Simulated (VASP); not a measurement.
# In2O3 (P-1) in VASP: single point with PBE

Aim: the single point of In2O3 with PBE.

Everything below comes from runs of VASP 6.6.1. Logs are shortened: lines on timing, memory, paths and dates and some standing lists are left out, and cuts for length are marked.

## 1. The cell of the first run

The typed cell holds 10 atoms: a = 5.818 Å, b = 6.147 Å, c = 5.985 Å, α = 60.50°, β = 50.68°, γ = 55.83°.

## 2. Single point, PBE (engineering shear strain xy -0.2200, normal strain along z +0.0233)

File INCAR:

```
SYSTEM = In2O3
ALGO     = Normal         ! electronic algorithm
EDIFF    = 1E-6           ! SCF threshold, eV
ENCUT    = 600            ! plane-wave cutoff, eV
GGA      = PE             ! functional
GGA_COMPAT= .FALSE.      
ISIF     = 2              ! what is computed and relaxed
ISMEAR   = 0              ! smearing method
LASPH    = .TRUE.         ! aspherical terms in the spheres
LCHARG   = .TRUE.         ! write CHGCAR
LELF     = .TRUE.         ! ELF
LREAL    = .FALSE.        ! projectors in reciprocal space
LVHAR    = .TRUE.       
LWAVE    = .FALSE.        ! write WAVECAR
NBANDS   = 55             ! bands
NELM     = 120            ! most SCF steps
PREC     = Accurate       ! precision mode
SIGMA    = 0.05           ! smearing width, eV
```

File KPOINTS:

```
k-points
0
G
  6 6 6
  0 0 0
```

File POSCAR:

```
In2O3
1.0
    2.6105135413      1.3027606175      5.0330283465
   -2.9645795030      1.9160208524      5.0330283465
    0.3540659617     -3.2187814699      5.0330283465
In O
4 6
Direct
    0.3572021370      0.3572021370      0.3572021370
    0.1427978630      0.1427978630      0.1427978630
    0.6427978630      0.6427978630      0.6427978630
    0.8572021370      0.8572021370      0.8572021370
    0.5465056545      0.9534943455      0.2500000000
    0.2500000000      0.5465056545      0.9534943455
    0.9534943455      0.2500000000      0.5465056545
    0.4534943455      0.0465056545      0.7500000000
    0.7500000000      0.4534943455      0.0465056545
    0.0465056545      0.7500000000      0.4534943455
```

Potentials or basis: VASP PAW PBE potentials, release 64 (In_d, O).

Started as:

```console
> cat potpaw_PBE.64/In_d/POTCAR potpaw_PBE.64/O/POTCAR > POTCAR
> mpirun -np 1 vasp_std > vasp.out
```

OUTCAR:

```text
SYSTEM = In2O3
   EDIFF = 1E-6
   ENCUT = 600
   GGA = PE
   ISIF = 2
   ISMEAR = 0
   LASPH = .TRUE.
   LREAL = .FALSE.
   NELM = 120
   PREC = Accurate

 ion  position               nearest neighbor table
   1  0.357  0.357  0.357-   9 2.02  10 2.14   7 2.21   5 2.32   8 2.35   6 2.43   3 3.01   2 3.24
                             3 3.32   2 3.43   3 3.60   2 3.70   4 3.85   4 3.85   2 3.96
   2  0.143  0.143  0.143-   8 1.98   7 2.21   9 2.21  10 2.32   5 2.32   6 2.43   4 3.01   1 3.24
                             4 3.32   1 3.43   4 3.60   1 3.70   3 3.85   3 3.85   1 3.96
   3  0.643  0.643  0.643-   6 2.02   7 2.14  10 2.21   8 2.32   5 2.35   9 2.43   1 3.01   4 3.24
                             1 3.32   4 3.43   1 3.60   4 3.70   2 3.85   2 3.85   4 3.96
   4  0.857  0.857  0.857-   5 1.98  10 2.21   6 2.21   7 2.32   8 2.32   9 2.43   2 3.01   3 3.24
                             2 3.32   3 3.43   2 3.60   3 3.70   1 3.85   1 3.85   3 3.96
   5  0.547  0.953  0.250-   4 1.98   2 2.32   1 2.32   3 2.35
   6  0.250  0.547  0.953-   3 2.02   4 2.21   2 2.43   1 2.43
   7  0.953  0.250  0.547-   3 2.14   1 2.21   2 2.21   4 2.32
   8  0.453  0.047  0.750-   2 1.98   4 2.32   3 2.32   1 2.35
   9  0.750  0.453  0.047-   1 2.02   2 2.21   4 2.43   3 2.43
  10  0.047  0.750  0.453-   1 2.14   3 2.21   4 2.21   2 2.32

  LATTYP: Found a triclinic cell.
 ALAT       =     5.9847548983
 B/A-ratio  =     1.4486996185
 C/A-ratio  =     1.0271862872
 COS(alpha) =     0.0077231860
 COS(beta)  =     0.4923609111
 COS(gamma) =     0.7663585487

  Lattice vectors:

 A1 = (   0.3540659617,  -3.2187814699,   5.0330283465)
 A2 = (   5.9291590060,  -3.8320417048,   5.0330283465)
 A3 = (  -2.9645795030,   1.9160208524,   5.0330283465)

Analysis of symmetry for initial positions (statically):
=====================================================================
 Subroutine PRICEL returns:
 Original cell was already a primitive cell.

 Routine SETGRP: Setting up the symmetry group for a
 triclinic supercell.

 Subroutine GETGRP returns: Found  2 space group operations
 (whereof  2 operations were pure point group operations)
 out of a pool of  2 trial point group operations.

The static configuration has the point symmetry S_2 .

Analysis of symmetry for dynamics (positions and initial velocities):
=====================================================================
 Subroutine PRICEL returns:
 Original cell was already a primitive cell.

 Routine SETGRP: Setting up the symmetry group for a
 triclinic supercell.

 Subroutine GETGRP returns: Found  2 space group operations
 (whereof  2 operations were pure point group operations)
 out of a pool of  2 trial point group operations.

The dynamic configuration has the point symmetry S_2 .

 Subroutine INISYM returns: Found  2 space group operations
 (whereof  2 operations are pure point group operations),
 and found     1 'primitive' translations

----------------------------------------------------------------------------------------

                                     Primitive cell

  volume of cell :     133.8373

  direct lattice vectors                    reciprocal lattice vectors
     2.610513541  1.302760617  5.033028347     0.193097154  0.124799545  0.066229179
    -2.964579503  1.916020852  5.033028347    -0.170035155  0.084854991  0.066229179
     0.354065962 -3.218781470  5.033028347    -0.023061999 -0.209654536  0.066229179

  length of vectors
     5.817502945  6.147458164  5.984754898     0.239265002  0.201242708  0.221072803

  position of ions in fractional coordinates (direct lattice)
     0.357202137  0.357202137  0.357202137
     0.142797863  0.142797863  0.142797863
     0.642797863  0.642797863  0.642797863
     0.857202137  0.857202137  0.857202137
     0.546505655  0.953494345  0.250000000
     0.250000000  0.546505655  0.953494345
     0.953494345  0.250000000  0.546505655
     0.453494345  0.046505655  0.750000000
     0.750000000  0.453494345  0.046505655
     0.046505655  0.750000000  0.453494345

  ion indices of the primitive-cell ions
   primitive index   ion index
                 1           1
                 2           2
                 3           3
                 4           4
                 5           5
                 6           6
                 7           7
                 8           8
                 9           9
                10          10

----------------------------------------------------------------------------------------

 KPOINTS: k-points

Automatic generation of k-mesh.
 Grid dimensions read from file:
 generate k-points for:    6    6    6

 Generating k-lattice:

  Cartesian coordinates                     Fractional coordinates (reciprocal lattice)
     0.032182859  0.020799924  0.011038196     0.166666667  0.000000000 -0.000000000
    -0.028339192  0.014142499  0.011038196     0.000000000  0.166666667  0.000000000
    -0.003843666 -0.034942423  0.011038196    -0.000000000 -0.000000000  0.166666667

  Length of vectors
     0.039877500  0.033540451  0.036845467

  Shift w.r.t. Gamma in fractional coordinates (k-lattice)
     0.000000000  0.000000000  0.000000000

 Subroutine IBZKPT returns following result:
 ===========================================

 Found    112 irreducible k-points:

 Following reciprocal coordinates:
            Coordinates               Weight
  0.000000  0.000000  0.000000      1.000000
  0.166667  0.000000 -0.000000      2.000000
  0.333333 -0.000000 -0.000000      2.000000
  0.500000 -0.000000 -0.000000      1.000000
  0.000000  0.166667  0.000000      2.000000
  0.166667  0.166667 -0.000000      2.000000
[... 16 lines left out ...]
  0.333333 -0.000000  0.166667      2.000000
  0.500000 -0.000000  0.166667      2.000000
 [... further k-points ...]
   k-points           NKPTS =    112   k-points in BZ     NKDIM =    112   number of bands    NBANDS=     55
   number of dos      NEDOS =    301   number of ions     NIONS =     10
   total plane-waves  NPLWV = 115200
   dimension x,y,z NGX =    48 NGY =   50 NGZ =   48
   dimension x,y,z NGXF=    96 NGYF=  100 NGZF=   96
   ions per type =               4   6
   NGX,Y,Z   is equivalent  to a cutoff of  13.72, 13.52, 13.33 a.u.
   NGXF,Y,Z  is equivalent  to a cutoff of  27.43, 27.04, 26.67 a.u.
 SYSTEM =  In2O3
   PREC   = accura    normal or accurate (medium, high low for compatibility)
   ISTART =      0    job   : 0-new  1-cont  2-samecut
   ICHARG =      2    charge: 1-file 2-atom 10-const
   ISPIN  =      1    spin polarized calculation?
   LNONCOLLINEAR =      F non collinear calculations
   LSORBIT =      F    spin-orbit coupling
   LASPH  =      T    aspherical Exc in radial PAW
   ENCUT  =  600.0 eV  44.10 Ry    6.64 a.u.  11.62 12.28 11.95*2*pi/ulx,y,z
   NELM   =    120;   NELMIN=  2; NELMDL= -5     # of ELM steps
   EDIFF  = 0.1E-05   stopping-criterion for ELM
   LREAL  =      F    real-space projection
   EDIFFG = 0.1E-04   stopping-criterion for IOM
   NSW    =      0    number of steps for IOM
   IBRION =     -1    ionic relax: 0-MD 1-quasi-New 2-CG
   NFREE  =      0    steps in history (QN), initial steepest desc. (CG)
   ISIF   =      2    stress and relaxation
   ISYM   =      2    0-nonsym 1-usesym 2-fastsym
   POTIM  = 0.5000    time-step for ionic-motion
   TEBEG  =    0.0;   TEEND  =   0.0 temperature during run
   PSTRESS=    0.0 pullay stress
   NELECT =      88.0000    total number of electrons
   NUPDOWN=      -1.0000    fix difference up-down
   EMIN   =  10.00;   EMAX   =-10.00  energy-range for DOS
   EFERMI =   0.00;   METHOD = LEGACY
   ISMEAR =     0;   SIGMA  =   0.05  broadening in eV -4-tet -1-fermi 0-gaus
   EFERMI_NEDOS =   21; number of points for ismear=-14 and -15
   IALGO  =     38    algorithm
   IMIX   =      4    mixing-type and parameters
     AMIX     =   0.40;   BMIX     =  1.00
     AMIX_MAG =   1.60;   BMIX_MAG =  1.00
  volume/ion in A,a.u.               =      13.38        90.32
  Fermi-wavevector in a.u.,A,eV,Ry     =   1.423563  2.690144 27.572630  2.026531
  Thomas-Fermi vector in A             =   2.544147
   LORBIT       =      0    0 simple, 1 ext, 2 COOP (PROOUT), +10 PAW based schemes
   GGA     = PE    functional components
   LHFCALC =     F    Hartree Fock is set to
   AEXX    =    0.0000 exact exchange contribution
   IVDW    =     0    specifies the selected vdW correction
   LEPSILON=     F    determine dielectric tensor
   LRPA    =     F    only Hartree local field effects (RPA)
 non-spin polarized calculation
 Gauss-broadening in eV      SIGMA  =   0.05
  energy-cutoff  :      600.00
  volume of cell :      133.84
 maximum number of plane-waves:      4498
 NGX is ok and might be reduce to    48
   NGX = 23   NGY = 25   NGZ = 23

 number of electron      88.0000007 magnetization

 Free energy of the ion-electron system (eV)
  ---------------------------------------------------
  ext. energy  EPLUGINS =         0.00000000
  ---------------------------------------------------
  free energy    TOTEN  =       -53.82597263 eV

  energy without entropy =      -53.82597263  energy(sigma->0) =      -53.82597263

 E-fermi :   5.5954     XC(G=0): -10.9189

 val. band max:        5.3728387350   @ k =   0.0000   0.5000   0.5000
 cond. band min:       5.8715024009   @ k =   0.0000   0.0000   0.0000
 fundamental gap:      0.4986636659
 Fermi energy:         5.5953906587

 k-point     1 :       0.0000    0.0000    0.0000
  band No.  band energies     occupation
      1     -12.4846      2.00000
      2     -11.7687      2.00000
      3     -11.6567      2.00000
      4     -11.4849      2.00000
      5     -11.2975      2.00000
      6     -11.2712      2.00000
[... 47 lines left out ...]
     54      14.5391      0.00000
     55      15.0058      0.00000

 k-point     2 :       0.1667    0.0000   -0.0000
  band No.  band energies     occupation
      1     -12.4062      2.00000
      2     -11.7554      2.00000
      3     -11.6773      2.00000
      4     -11.4908      2.00000
      5     -11.3490      2.00000
      6     -11.2838      2.00000
[... 47 lines left out ...]
     54      14.6699      0.00000
     55      15.1199      0.00000
[... 1216 lines left out ...]
     54      14.9858      0.00000
     55      15.2870      0.00000

 k-point    24 :       0.5000   -0.0000    0.1667
  band No.  band energies     occupation
      1     -12.1061      2.00000
      2     -11.8265      2.00000
      3     -11.6930      2.00000
      4     -11.5581      2.00000
      5     -11.4569      2.00000
      6     -11.3077      2.00000
[... 47 lines left out ...]
     54      14.8892      0.00000
     55      15.1355      0.00000

 [... further k-points ...]
[... 5 lines left out ...]
  --------------------------------------------------------------------------------------
  -------------------------------------------------------------------------------------
  Total        5.6234486      2.7317762     -0.9158748     14.4771771     -0.0999127      0.5950740
  in kB       67.3187552     32.7023132    -10.9640106    173.3074520     -1.1960629      7.1236787
  external PRESSURE =      29.6856859 kB  Pullay stress =       0.0000000 kB

 VOLUME and BASIS-vectors are now :
 -----------------------------------------------------------------------------
  energy-cutoff  :      600.00
  volume of cell :      133.84
      direct lattice vectors                 reciprocal lattice vectors
     2.610513541  1.302760617  5.033028347     0.193097154  0.124799545  0.066229179
    -2.964579503  1.916020852  5.033028347    -0.170035155  0.084854991  0.066229179
     0.354065962 -3.218781470  5.033028347    -0.023061999 -0.209654536  0.066229179

 POSITION                                       TOTAL-FORCE (eV/Angst)
 -----------------------------------------------------------------------------------
     -0.00000      0.00000      5.39343         0.856742     -0.916665     -0.494944
     -0.00000     -0.00000      2.15612        -1.665145     -1.374732      0.638590
     -0.00000      0.00000      9.70566        -0.856742      0.916665      0.494944
     -0.00000     -0.00000     12.94297         1.665145      1.374732     -0.638590
     -1.31153      1.73419      8.80780        -0.366495     -1.057790      0.915748
     -0.62993     -1.69628      8.80780        -0.540702     -0.660846     -0.534655
      1.94146     -0.03790      8.80780        -0.044563     -0.181475     -0.268854
      1.31153     -1.73419      6.29129         0.366495      1.057790     -0.915748
      0.62993      1.69628      6.29129         0.540702      0.660846      0.534655
     -1.94146      0.03790      6.29129         0.044563      0.181475      0.268854
 -----------------------------------------------------------------------------------
    total drift:                                0.000000     -0.000000      0.000000

  FREE ENERGIE OF THE ION-ELECTRON SYSTEM (eV)
  ---------------------------------------------------
  free  energy   TOTEN  =       -53.8259726251 eV

  energy  without entropy=      -53.8259726251  energy(sigma->0) =      -53.82597263
```

It used 1100 s of CPU time on 1 thread of Intel Xeon 8259CL (shared host).

Results:

```yaml
Free_energy: -53.8260 eV
Pressure: 3.0 GPa
Largest_force: 2.252 eV/Å
Band_gap_on_the_k_mesh: 0.50 eV (least direct gap 0.67 eV)
```

Forces on the atoms (eV/Å):
```
In   0.857 -0.917 -0.495
In  -1.665 -1.375  0.639
In  -0.857  0.917  0.495
In   1.665  1.375 -0.639
O   -0.366 -1.058  0.916
O   -0.541 -0.661 -0.535
O   -0.045 -0.181 -0.269
O    0.366  1.058 -0.916
O    0.541  0.661  0.535
O    0.045  0.181  0.269
```

Stress tensor (GPa, compression positive):
```
 6.73 17.33  0.71
17.33  3.27 -0.12
 0.71 -0.12 -1.10
```

Caveat: the cell differs from its parent crystal (engineering shear strain xy -0.2200, normal strain along z +0.0233); the stress differs along the axes, from -1 to 7 GPa; semilocal functionals underestimate gaps, and a narrow one can read as zero; spin-orbit coupling is left out, which moves the levels of the heavy elements; forces of over 1 eV/Å act on the atoms, so gaps and moduli don't describe the material at rest. A k mesh can miss the band edges.
